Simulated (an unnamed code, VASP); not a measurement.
## One calculation of Bi, two programs

The input POSCAR:

```
Bi
1.0
    4.5390002997      0.0000000000      0.0510637534
   -2.2695001499      3.9308895673     -0.0255318767
    0.1330762500      0.0000000000     11.8290000000
Bi
2
Direct
    0.3333333333      0.6666666667      0.2500000000
    0.6666666667      0.3333333333      0.7500000000
```

Contents of INCAR.step1:

```
SYSTEM = Bi
PREC = Accurate ; ENCUT = 520
ISMEAR = 0 ; SIGMA = 0.15
LREAL = .FALSE. ; LASPH = .TRUE.
NELM = 80 ; NBANDS = 22
GGA = PE ; ALGO = Normal
EDIFF = 1E-4 ; LWAVE = .TRUE.
LCHARG = .FALSE.
```

Contents of INCAR.step2:

```
SYSTEM = Bi
PREC = Accurate ; ENCUT = 520
EDIFF = 1E-6 ; ISMEAR = 0
SIGMA = 0.15 ; LREAL = .FALSE.
LASPH = .TRUE. ; NELM = 80
ALGO = Normal ; ISIF = 2
LWAVE = .FALSE. ; LCHARG = .FALSE.
METAGGA = R2SCAN ; LMIXTAU = .TRUE.
NBANDS = 22 ; ISTART = 1
```

Contents of KPOINTS:

```
regular mesh
0
G
  12 12 4
  0 0 0
```

Input for the unnamed code:

```yaml
crystal:
  lattice:
    - [4.5390002997, 0.0, 0.0510637534]
    - [-2.2695001499, 3.9308895673, -0.0255318767]
    - [0.13307625, 0.0, 11.829]
  atoms:
    - { symbol: Bi, position: [0.3333333333, 0.6666666667, 0.25] }
    - { symbol: Bi, position: [0.6666666667, 0.3333333333, 0.75] }
basis:
  ecutwfc: 500
kpoints:
  mp_grid: { grid: [12, 12, 4] }
hamiltonian:
  xc: r2scan
scf:
  occupations: { method: gaussian, width: 0.15 }
output:
  forces: true
  stress: true
  eigenvalues: true
```

Change from the starting cell: strain +0.0225 x Voigt [0, 0, 0, 0, 1, 0], atoms carried along.

Alike in both runs: task single point; functional r2SCAN; k mesh 12 × 12 × 4; occupations gaussian, width 0.15 eV; no spin polarisation.

|  | VASP | unnamed code |
| --- | --- | --- |
| version | VASP 6.6.1 | unnamed code |
| potentials or method | VASP PAW PBE potentials, release 64 (Bi_d) | scalar-relativistic, plane waves, PAW |
| plane-wave cutoff (eV) | 520 | 500 |
| valence electrons in the cell | 30 | 30 |

|  | VASP | unnamed code | unnamed code less VASP |
| --- | --- | --- | --- |
| gap on the k mesh at the Fermi level (eV) | none | none | - |
| pressure (GPa) | -3.5 | -3.5 | +0.02 |
| traceless stress, the component that is largest in VASP (GPa) | 3.02 | 3.02 | -0.002 |

VASP's potentials were made for PBE, not for r2SCAN. A gap of «none» marks a metal or a gap that the smearing closes.

Neither program's run includes spin-orbit coupling.

Cost of the runs:

|  | unnamed code | VASP |
| --- | --- | --- |
| wall time | 82 s | not given |
| run on | 1 thread | 1 core |
| processor | Arm Neoverse V1 | virtual AMD Turin |
| launch command | `dft run input.yaml --threads 1 --pin off --max-ram 2560MiB --backend cpu --events-out ev --progress --plain --runs-dir out` | `mpirun -np 1 vasp_std > vasp.out` |

Each run was timed once on a host shared with other jobs, which can slow it. A run may also have computed things that aren't shown. The unnamed code was a development build.
